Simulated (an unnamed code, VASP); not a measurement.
**Two plane-wave programs on AlGaAs2**

The input INCAR:

```
PREC = Accurate ; ENCUT = 600
EDIFF = 1E-7 ; ISMEAR = 0
SIGMA = 0.02 ; LREAL = False
LASPH = True ; NELM = 80
ALGO = Normal ; ISIF = 3
LWAVE = False ; LCHARG = False
GGA = PE ; IBRION = 2
NSW = 100 ; EDIFFG = -0.01
```

KPOINTS

```
Automatic mesh
0
Gamma
  8 8 6
```

Contents of POSCAR:

```
AlGaAs2
1.0
    4.0583972000      0.0000000000      0.0000000000
    0.0000000000      4.0583972000      0.0000000000
    0.0000000000      0.0000000000      5.7334923000
Al Ga As
1 1 2
Direct
    0.5000000000      0.5000000000      0.5000000000
    0.0000000000      0.0000000000      0.0000000000
    0.5000000000      0.0000000000      0.2517070000
    0.0000000000      0.5000000000      0.7482930000
```

Input for the unnamed code:

```yaml
crystal:
  lattice:
    - [4.0583972, 0.0, 0.0]
    - [0.0, 4.0583972, 0.0]
    - [0.0, 0.0, 5.7334923]
  atoms:
    - { symbol: Al, position: [0.5, 0.5, 0.5] }
    - { symbol: Ga, position: [0.0, 0.0, 0.0] }
    - { symbol: As, position: [0.5, 0.0, 0.251707] }
    - { symbol: As, position: [0.0, 0.5, 0.748293] }
basis:
  ecutwfc: 420
kpoints:
  mp_grid: { grid: [8, 8, 6] }
hamiltonian:
  xc: pbe
scf:
  occupations: { method: gaussian, width: 0.02 }
output:
  forces: true
  stress: true
  eigenvalues: true
relax:
  adjacent_minimum: "off"
  f_tol: 0.01
  max_steps: 80
  cell: { stress_tol: 0.05 }
```

Alike in both runs: task relaxation of cell and atoms; functional PBE; k mesh 8 × 8 × 6; occupations gaussian, width 0.02 eV; no spin polarisation.

```csv
,VASP,unnamed code
version,VASP 6.6.1,unnamed code
potentials or method,"VASP PAW PBE potentials, release 64 (Al, Ga_d, As), cutoff 600 eV","scalar-relativistic, plane waves, PAW"
valence electrons in the cell,26,46
```

```tsv
	VASP	unnamed code	unnamed code less VASP
gap on the k mesh at the Fermi level, each at its own relaxed structure (eV)	0.85	0.86	+0.012
relaxed volume (Å³/atom)	23.66	23.61	-0.054
relaxed cell length with the largest relative difference (Å)	4.062	4.058	-0.0033
```

VASP's potentials hold 26 valence electrons a cell and the unnamed code's 46, so a difference there can come from the potentials and not from the codes.

Time and hardware:

|  | unnamed code | VASP |
| --- | --- | --- |
| wall time | 31 s | not given |
| run on | 1 thread | 1 core |
| processor | Intel Xeon Platinum 8259CL (Skylake/Cascade Lake) | Intel Xeon 6975P-C (Granite Rapids) |
| launch command | `dft run input.yaml --threads 1 --pin off --max-ram 3072MiB --backend cpu --events-out ev --progress --plain --runs-dir out` | `mpirun -np 1 vasp_std > vasp.out` |

Each time is that of a single run on a host shared with other jobs, which can slow it. The unnamed code's time covers its whole relaxation, of 2 steps. The unnamed code was a development build.
